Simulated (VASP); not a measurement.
# Be (P6_3/mmc) in VASP: a series of runs

The runs below take Be through single point, relaxation of volume and atoms at fixed shape, with PBEsol.

All numbers are computed with VASP 6.6.1; they aren't measurements. Logs are shortened: lines on timing, memory, paths and dates and some standing lists are left out, and cuts for length are marked.

**1. The cell of the first run**

Symmetry: P6_3/mmc, No. 194, hexagonal system. Conventional cell: a = 2.260 Å, b = 2.260 Å, c = 3.544 Å, α = 90.00°, β = 90.00°, γ = 120.00°. Within 2.9 Å of Be (site symmetry -6m2) lie 12 Be at 2.20 to 2.26 Å.

**2. Single point, PBEsol**

File INCAR:

```
ALGO = Normal
EDIFF = 1E-6
ENCUT = 520
GGA = PS
ISIF = 2
ISMEAR = 1
LASPH = T
LCHARG = F
LREAL = F
LWAVE = F
NBANDS = 9
NELM = 100
PREC = Accurate
SIGMA = 0.02
```

File KPOINTS:

```
k-points
0
Gamma
  12 12 7
```

File POSCAR:

```
Be
1.0
    2.2596306475      0.0000000000      0.0000000000
   -1.1298153237      1.9568975439      0.0000000000
    0.0000000000      0.0000000000      3.5439409122
Be
2
Direct
    0.3333333333      0.6666666667      0.2500000000
    0.6666666667      0.3333333333      0.7500000000
```

Potentials or basis: VASP PAW PBE potentials, release 64 (Be).

Command:

```bash
$ cat potpaw_PBE.64/Be/POTCAR > POTCAR
$ mpirun -np 1 vasp_std > vasp.out
```

OUTCAR:

```text
EDIFF = 1E-6
   ENCUT = 520
   GGA = PS
   ISIF = 2
   ISMEAR = 1
   LASPH = T
   LREAL = F
   NELM = 100
   PREC = Accurate

 ion  position               nearest neighbor table
   1  0.333  0.667  0.250-   2 2.20   2 2.20   2 2.20   2 2.20   2 2.20   2 2.20
   2  0.667  0.333  0.750-   1 2.20   1 2.20   1 2.20   1 2.20   1 2.20   1 2.20

  LATTYP: Found a hexagonal cell.
 ALAT       =     2.2596306475
 C/A-ratio  =     1.5683717674

  Lattice vectors:

 A1 = (   2.2596306475,   0.0000000000,   0.0000000000)
 A2 = (  -1.1298153237,   1.9568975439,   0.0000000000)
 A3 = (   0.0000000000,   0.0000000000,   3.5439409122)

Analysis of symmetry for initial positions (statically):
=====================================================================
 Subroutine PRICEL returns:
 Original cell was already a primitive cell.

 Routine SETGRP: Setting up the symmetry group for a
 hexagonal supercell.

 Subroutine GETGRP returns: Found 24 space group operations
 (whereof 12 operations were pure point group operations)
 out of a pool of 24 trial point group operations.

The static configuration has the point symmetry D_3d.
 The point group associated with its full space group is D_6h.

Analysis of symmetry for dynamics (positions and initial velocities):
=====================================================================
 Subroutine PRICEL returns:
 Original cell was already a primitive cell.

 Routine SETGRP: Setting up the symmetry group for a
 hexagonal supercell.

 Subroutine GETGRP returns: Found 24 space group operations
 (whereof 12 operations were pure point group operations)
 out of a pool of 24 trial point group operations.

The dynamic configuration has the point symmetry D_3d.
 The point group associated with its full space group is D_6h.

 Subroutine INISYM returns: Found 24 space group operations
 (whereof 12 operations are pure point group operations),
 and found     1 'primitive' translations

----------------------------------------------------------------------------------------

                                     Primitive cell

  volume of cell :      15.6708

  direct lattice vectors                    reciprocal lattice vectors
     2.259630647  0.000000000  0.000000000     0.442550202  0.255506478  0.000000000
    -1.129815324  1.956897544  0.000000000     0.000000000  0.511012957  0.000000000
     0.000000000  0.000000000  3.543940912     0.000000000  0.000000000  0.282171747

  length of vectors
     2.259630647  2.259630647  3.543940912     0.511012957  0.511012957  0.282171747

  position of ions in fractional coordinates (direct lattice)
     0.333333333  0.666666667  0.250000000
     0.666666667  0.333333333  0.750000000

  ion indices of the primitive-cell ions
   primitive index   ion index
                 1           1
                 2           2

----------------------------------------------------------------------------------------

 KPOINTS: k-points

Automatic generation of k-mesh.
 Grid dimensions read from file:
 generate k-points for:   12   12    7

 Generating k-lattice:

  Cartesian coordinates                     Fractional coordinates (reciprocal lattice)
     0.036879184  0.021292207  0.000000000     0.083333333 -0.000000000  0.000000000
     0.000000000  0.042584413  0.000000000     0.000000000  0.083333333  0.000000000
     0.000000000  0.000000000  0.040310250     0.000000000  0.000000000  0.142857143

  Length of vectors
     0.042584413  0.042584413  0.040310250

  Shift w.r.t. Gamma in fractional coordinates (k-lattice)
     0.000000000  0.000000000  0.000000000

 Subroutine IBZKPT returns following result:
 ===========================================

 Found     76 irreducible k-points:

 Following reciprocal coordinates:
            Coordinates               Weight
  0.000000  0.000000  0.000000      1.000000
  0.083333  0.000000  0.000000      6.000000
  0.166667 -0.000000  0.000000      6.000000
  0.250000  0.000000  0.000000      6.000000
  0.333333  0.000000  0.000000      6.000000
  0.416667  0.000000  0.000000      6.000000
[... 16 lines left out ...]
  0.250000  0.000000  0.142857     12.000000
  0.333333  0.000000  0.142857     12.000000
 [... further k-points ...]
   k-points           NKPTS =     76   k-points in BZ     NKDIM =     76   number of bands    NBANDS=      9
   number of dos      NEDOS =    301   number of ions     NIONS =      2
   total plane-waves  NPLWV =   9072
   dimension x,y,z NGX =    18 NGY =   18 NGZ =   28
   dimension x,y,z NGXF=    36 NGYF=   36 NGZF=   56
   ions per type =               2
   NGX,Y,Z   is equivalent  to a cutoff of  13.24, 13.24, 13.13 a.u.
   NGXF,Y,Z  is equivalent  to a cutoff of  26.49, 26.49, 26.27 a.u.
 SYSTEM =  unknown system
   PREC   = accura    normal or accurate (medium, high low for compatibility)
   ISTART =      0    job   : 0-new  1-cont  2-samecut
   ICHARG =      2    charge: 1-file 2-atom 10-const
   ISPIN  =      1    spin polarized calculation?
   LNONCOLLINEAR =      F non collinear calculations
   LSORBIT =      F    spin-orbit coupling
   LASPH  =      T    aspherical Exc in radial PAW
   ENCUT  =  520.0 eV  38.22 Ry    6.18 a.u.   4.20  4.20  6.59*2*pi/ulx,y,z
   NELM   =    100;   NELMIN=  2; NELMDL= -5     # of ELM steps
   EDIFF  = 0.1E-05   stopping-criterion for ELM
   LREAL  =      F    real-space projection
   EDIFFG = 0.1E-04   stopping-criterion for IOM
   NSW    =      0    number of steps for IOM
   IBRION =     -1    ionic relax: 0-MD 1-quasi-New 2-CG
   NFREE  =      0    steps in history (QN), initial steepest desc. (CG)
   ISIF   =      2    stress and relaxation
   ISYM   =      2    0-nonsym 1-usesym 2-fastsym
   POTIM  = 0.5000    time-step for ionic-motion
   TEBEG  =    0.0;   TEEND  =   0.0 temperature during run
   PSTRESS=    0.0 pullay stress
   NELECT =       4.0000    total number of electrons
   NUPDOWN=      -1.0000    fix difference up-down
   EMIN   =  10.00;   EMAX   =-10.00  energy-range for DOS
   EFERMI =   0.00;   METHOD = LEGACY
   ISMEAR =     1;   SIGMA  =   0.02  broadening in eV -4-tet -1-fermi 0-gaus
   EFERMI_NEDOS =   21; number of points for ismear=-14 and -15
   IALGO  =     38    algorithm
   IMIX   =      4    mixing-type and parameters
     AMIX     =   0.40;   BMIX     =  1.00
     AMIX_MAG =   1.60;   BMIX_MAG =  1.00
  volume/ion in A,a.u.               =       7.84        52.88
  Fermi-wavevector in a.u.,A,eV,Ry     =   1.038478  1.962440 14.673033  1.078437
  Thomas-Fermi vector in A             =   2.172965
   LORBIT       =      0    0 simple, 1 ext, 2 COOP (PROOUT), +10 PAW based schemes
   GGA     = PS    functional components
   LHFCALC =     F    Hartree Fock is set to
   AEXX    =    0.0000 exact exchange contribution
   IVDW    =     0    specifies the selected vdW correction
   LEPSILON=     F    determine dielectric tensor
   LRPA    =     F    only Hartree local field effects (RPA)
 non-spin polarized calculation
 Methfessel and Paxton  Order N= 1 SIGMA  =   0.02
  energy-cutoff  :      520.00
  volume of cell :       15.67
 maximum number of plane-waves:       433
 NGX is ok and might be reduce to    18

 number of electron       4.0000000 magnetization

 Free energy of the ion-electron system (eV)
  ---------------------------------------------------
  ext. energy  EPLUGINS =         0.00000000
  ---------------------------------------------------
  free energy    TOTEN  =        -8.00529638 eV

  energy without entropy =       -8.00523585  energy(sigma->0) =       -8.00527620

 E-fermi :   7.5480     XC(G=0): -10.6375

 val. band max:        6.8140333672   @ k =   0.3333   0.0833   0.0000
 cond. band min:       7.5529499905   @ k =   0.2500   0.1667   0.0000
 fundamental gap:      0.7389166233
 Fermi energy:         7.5480382679

 k-point     1 :       0.0000    0.0000    0.0000
  band No.  band energies     occupation
      1      -4.3038      2.00000
      2       2.6349      2.00000
      3       8.3136      0.00000
      4      23.1143      0.00000
      5      23.1143      0.00000
      6      25.9999      0.00000
      7      25.9999      0.00000
      8      28.2587      0.00000
      9      34.2826      0.00000

 k-point     2 :       0.0833    0.0000    0.0000
  band No.  band energies     occupation
      1      -4.1045      2.00000
      2       2.8976      2.00000
      3       8.3670      0.00000
      4      21.5566      0.00000
      5      22.0130      0.00000
      6      26.0124      0.00000
      7      26.5109      0.00000
      8      27.8424      0.00000
      9      31.7903      0.00000

 k-point     3 :       0.1667   -0.0000    0.0000
  band No.  band energies     occupation
      1      -3.5061      2.00000
      2       3.6837      2.00000
      3       8.4884      0.00000
      4      18.3569      0.00000
      5      20.2305      0.00000
      6      25.7096      0.00000
      7      26.2162      0.00000
      8      26.4891      0.00000
      9      28.5410      0.00000

 k-point     4 :       0.2500    0.0000    0.0000
  band No.  band energies     occupation
      1      -2.5084      2.00000
      2       4.9863      2.00000
      3       8.4547      0.00000
      4      15.2453      0.00000
      5      18.6472      0.00000
      6      23.0911      0.00000
      7      23.7345      0.00000
      8      25.7511      0.00000
      9      27.0193      0.00000

 k-point     5 :       0.3333    0.0000    0.0000
  band No.  band energies     occupation
      1      -1.1197      2.00000
      2       6.7850      2.00000
      3       7.5606      0.13751
      4      13.4950      0.00000
      5      17.4587      0.00000
      6      19.3558      0.00000
      7      20.8491      0.00000
      8      24.9394      0.00000
      9      26.8584      0.00000

 k-point     6 :       0.4167    0.0000    0.0000
  band No.  band energies     occupation
      1       0.6071      2.00000
      2       5.5535      2.00000
      3       8.9989      0.00000
      4      13.5148      0.00000
      5      15.8203      0.00000
      6      16.7295      0.00000
      7      18.4432      0.00000
      8      24.3762      0.00000
      9      26.8785      0.00000
[... 169 lines left out ...]
 k-point    21 :       0.0833    0.0000    0.1429
  band No.  band energies     occupation
      1      -3.9262      2.00000
      2       1.9450      2.00000
      3       9.7343      0.00000
      4      21.7297      0.00000
      5      22.1988      0.00000
      6      25.7368      0.00000
      7      26.2816      0.00000
      8      26.8430      0.00000
      9      31.6855      0.00000

 k-point    22 :       0.1667   -0.0000    0.1429
  band No.  band energies     occupation
      1      -3.3273      2.00000
      2       2.6452      2.00000
      3       9.9266      0.00000
      4      18.5256      0.00000
      5      20.4359      0.00000
      6      24.7141      0.00000
      7      25.8071      0.00000
      8      25.9677      0.00000
      9      28.9619      0.00000

 k-point    23 :       0.2500    0.0000    0.1429
  band No.  band energies     occupation
      1      -2.3299      2.00000
      2       3.7643      2.00000
      3       9.9901      0.00000
      4      15.4547      0.00000
      5      18.8617      0.00000
      6      21.3947      0.00000
      7      24.8762      0.00000
      8      25.0518      0.00000
      9      27.2397      0.00000

 k-point    24 :       0.3333    0.0000    0.1429
  band No.  band energies     occupation
      1      -0.9443      2.00000
      2       5.0862      2.00000
      3       9.1882      0.00000
      4      13.9274      0.00000
      5      17.6776      0.00000
      6      17.9850      0.00000
      7      22.4747      0.00000
      8      24.1554      0.00000
      9      26.7416      0.00000

 [... further k-points ...]

------------------------ aborting loop because EDIFF is reached ----------------------------------------

  FORCE on cell =-STRESS in cart. coord.  units (eV):
  Direction    XX          YY          ZZ          XY          YZ          ZX
  --------------------------------------------------------------------------------------
  -------------------------------------------------------------------------------------
  Total       -0.0305300     -0.0305300      0.1688535     -0.0000000      0.0000000      0.0000000
  in kB       -3.1213708     -3.1213708     17.2634952     -0.0000000      0.0000000      0.0000000
  external PRESSURE =       3.6735845 kB  Pullay stress =       0.0000000 kB

 VOLUME and BASIS-vectors are now :
 -----------------------------------------------------------------------------
  energy-cutoff  :      520.00
  volume of cell :       15.67
      direct lattice vectors                 reciprocal lattice vectors
     2.259630647  0.000000000  0.000000000     0.442550202  0.255506478  0.000000000
    -1.129815324  1.956897544  0.000000000     0.000000000  0.511012957  0.000000000
     0.000000000  0.000000000  3.543940912     0.000000000  0.000000000  0.282171747

 POSITION                                       TOTAL-FORCE (eV/Angst)
 -----------------------------------------------------------------------------------
     -0.00000      1.30460      0.88599         0.000000     -0.000000      0.000000
      1.12982      0.65230      2.65796        -0.000000      0.000000      0.000000
 -----------------------------------------------------------------------------------
    total drift:                                0.000000     -0.000000      0.000000

  FREE ENERGIE OF THE ION-ELECTRON SYSTEM (eV)
  ---------------------------------------------------
  free  energy   TOTEN  =        -8.0052963759 eV

  energy  without entropy=       -8.0052358472  energy(sigma->0) =       -8.00527620
```

Wall time 11 s (1 thread of Intel Xeon Platinum 8259CL at 2.50GHz (Skylake/Cascade Lake), shared host); peak memory 0.12 GiB.

What came out:

```yaml
Free_energy: -8.0053 eV
Pressure: 0.4 GPa
Band_gap_on_the_k_mesh: zero (bands 2 and 3 overlap by 1.90 eV)
```

Stress tensor (GPa, compression positive):
```
-0.31  0.00  0.00
 0.00 -0.31  0.00
 0.00  0.00  1.73
```

Caveat: the PAW data sets were made with another functional, which shifts forces and pressure a little.

**3. Relaxation of volume and atoms at fixed shape, PBEsol**

This run uses another cell than the first one, of 8.11 Å³/atom.

File INCAR:

```
PREC = Accurate
ENCUT = 600
EDIFF = 1E-6
ISMEAR = 1
SIGMA = 0.02
LREAL = False
LASPH = True
NELM = 100
ALGO = Normal
ISIF = 8
LWAVE = False
LCHARG = False
GGA = PS
IBRION = 2
NSW = 80
EDIFFG = -0.02
```

File KPOINTS:

```
regular mesh
0
Gamma
  12 12 7
```

File POSCAR:

```
Be
1.0
    2.2853000000      0.0000000000      0.0000000000
   -1.1426500000      1.9791278553      0.0000000000
    0.0000000000      0.0000000000      3.5842000000
Be
2
Direct
    0.3333333333      0.6666666667      0.2500000000
    0.6666666667      0.3333333333      0.7500000000
```

Potentials or basis: VASP PAW PBE potentials, release 64 (Be).

Command:

```bash
$ cat potpaw_PBE.64/Be/POTCAR > POTCAR
$ mpirun -np 1 vasp_std > vasp.out
```

It took 13 s on 1 thread of Intel Xeon Platinum 8259CL at 2.50GHz (Skylake/Cascade Lake), shared host; peak memory 0.13 GiB.

Results (log left out):

| Quantity | Value |
| --- | --- |
| Free energy | -8.0054 eV |
| Relaxed volume | 7.86 Å³/atom |
| Relaxed cell | a = 2.262 Å, b = 2.262 Å, c = 3.547 Å, α = 90.00°, β = 90.00°, γ = 120.00° |
| Space group after relaxing (to 0.1 Å) | P6_3/mmc (No. 194) |
| Energy gained by relaxing | 2.9 meV/atom |
| Ionic steps | 3 |
| Pressure after relaxing | 0.0 GPa |
| Band gap on the k mesh | zero (bands 2 and 3 overlap by 1.90 eV) |

Stress tensor (GPa, compression positive):
```
-0.67  0.00  0.00
 0.00 -0.67  0.00
 0.00  0.00  1.31
```

The path:
| step | energy change (eV) | largest force (eV/Å) | pressure (GPa) | volume (Å³) |
| --- | --- | --- | --- | --- |
| 1 | 0.0000 | 0.0000 | -3.65 | 16.21 |
| 2 | -0.0057 | 0.0000 | -0.51 | 15.78 |
| 3 | -0.0058 | 0.0000 | -0.01 | 15.72 |

Final structure:
```cif
data_structure
_symmetry_space_group_name_H-M 'P 1'
_symmetry_Int_Tables_number 1
_cell_length_a 2.2619
_cell_length_b 2.2619
_cell_length_c 3.5475
_cell_angle_alpha 90.000
_cell_angle_beta 90.000
_cell_angle_gamma 120.000
_cell_volume 15.72
loop_
_atom_site_label
_atom_site_type_symbol
_atom_site_fract_x
_atom_site_fract_y
_atom_site_fract_z
_atom_site_occupancy
Be1 Be 0.33333 0.66667 0.25000 1
Be2 Be 0.66667 0.33333 0.75000 1
```

Levels at points of the mesh, in eV from the Fermi level:
| k point | band 1 | band 2 | band 3 | band 4 | band 5 | band 6 |
| --- | --- | --- | --- | --- | --- | --- |
| (0.00, 0.00, 0.00) | -11.84 | -4.90 | 0.76 | 15.53 | 15.53 | 18.41 |
| (0.50, 0.00, 0.00) | -5.52 | -3.61 | 3.18 | 6.06 | 6.38 | 8.92 |

Caveat: the PAW data sets were made with another functional, which shifts forces and pressure a little.

The gap in the log of VASP goes by the Fermi energy; the results here count the filled bands.